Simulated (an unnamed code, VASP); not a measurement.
## Two plane-wave programs on Sc2Si3

The input INCAR:

```
ALGO     = Normal         # electronic algorithm
EDIFF    = 1E-7           # SCF threshold, eV
EDIFFG   = -0.04          # ionic threshold
ENCUT    = 600            # plane-wave cutoff, eV
GGA      = PE             # functional
IBRION   = 2              # ionic algorithm
ISIF     = 3              # what is computed and relaxed
ISMEAR   = 0              # smearing method
LASPH    = True           # aspherical terms in the spheres
LCHARG   = False          # write CHGCAR
LREAL    = False          # projectors in reciprocal space
LWAVE    = False          # write WAVECAR
NELM     = 100            # most SCF steps
NSW      = 90             # ionic steps
PREC     = Accurate       # precision mode
SIGMA    = 0.1            # smearing width, eV
```

KPOINTS

```
k-points
0
Gamma
  6 6 4
```

The input POSCAR:

```
Sc2Si3
1.0
    3.9244293496      0.0000000000      0.0000000000
   -1.9622146748      3.3986555121      0.0000000000
    0.0000000000      0.0000000000      6.1057745973
Sc Si
2 3
Direct
    0.3333333333      0.6666666667      0.2450000000
    0.6666666667      0.3333333333      0.7550000000
    0.0000000000      0.0000000000      0.0000000000
    0.3333333333      0.6666666667      0.6450000000
    0.6666666667      0.3333333333      0.3550000000
```

Input for the unnamed code:

```yaml
crystal:
  lattice:
    - [3.9244293496, 0.0, 0.0]
    - [-1.9622146748, 3.3986555121, 0.0]
    - [0.0, 0.0, 6.1057745973]
  atoms:
    - { symbol: Sc, position: [0.3333333333, 0.6666666667, 0.245] }
    - { symbol: Sc, position: [0.6666666667, 0.3333333333, 0.755] }
    - { symbol: Si, position: [0.0, 0.0, 0.0] }
    - { symbol: Si, position: [0.3333333333, 0.6666666667, 0.645] }
    - { symbol: Si, position: [0.6666666667, 0.3333333333, 0.355] }
basis:
  ecutwfc: 420
kpoints:
  mp_grid: { grid: [6, 6, 4] }
hamiltonian:
  xc: pbe
scf:
  occupations: { method: gaussian, width: 0.1 }
  lower_state_search: "off"
output:
  forces: true
  stress: true
  eigenvalues: true
relax:
  adjacent_minimum: "off"
  f_tol: 0.04
  max_steps: 70
  cell: { stress_tol: 0.4 }
```

Alike in both runs: task relaxation of cell and atoms; functional PBE; k mesh 6 × 6 × 4; occupations gaussian, width 0.1 eV; no spin polarisation.

|  | VASP | unnamed code |
| --- | --- | --- |
| version | VASP 6.6.1 | unnamed code |
| potentials or method | VASP PAW PBE potentials, release 64 (Sc_sv, Si) | scalar-relativistic, plane waves, PAW |
| plane-wave cutoff (eV) | 600 | 420 |
| valence electrons in the cell | 34 | 34 |

The unnamed code gave:

- gap on the k mesh at the Fermi level, each at its own relaxed structure (eV): none
- relaxed volume (Å³/atom): 19.25
- relaxed length of the cell vector where the two differ most in proportion (Å): 3.705

What did VASP give for the same quantities?

gap on the k mesh at the Fermi level, each at its own relaxed structure (eV): none; relaxed volume (Å³/atom): 19.31; relaxed length of the cell vector where the two differ most in proportion (Å): 3.712.

A gap of «none» marks a metal or a gap that the smearing closes.

Noted on VASP's run: the volume moved by over 15 %.

Run times:

|  | unnamed code | VASP |
| --- | --- | --- |
| wall time | 47 s | not given |
| run on | 1 thread | 1 core |
| processor | Intel Xeon 6975P-C (Granite Rapids) | AMD EPYC 9R45 (Zen 5) |
| launch command | `dft run input.yaml --threads 1 --pin off --max-ram 2560MiB --backend cpu --events-out ev --progress --plain --runs-dir out` | `mpirun -np 1 vasp_std > vasp.out` |

Each run was timed once on a shared host, so it is rough. The unnamed code's time covers its whole relaxation, of 15 steps. The unnamed code was a development build.
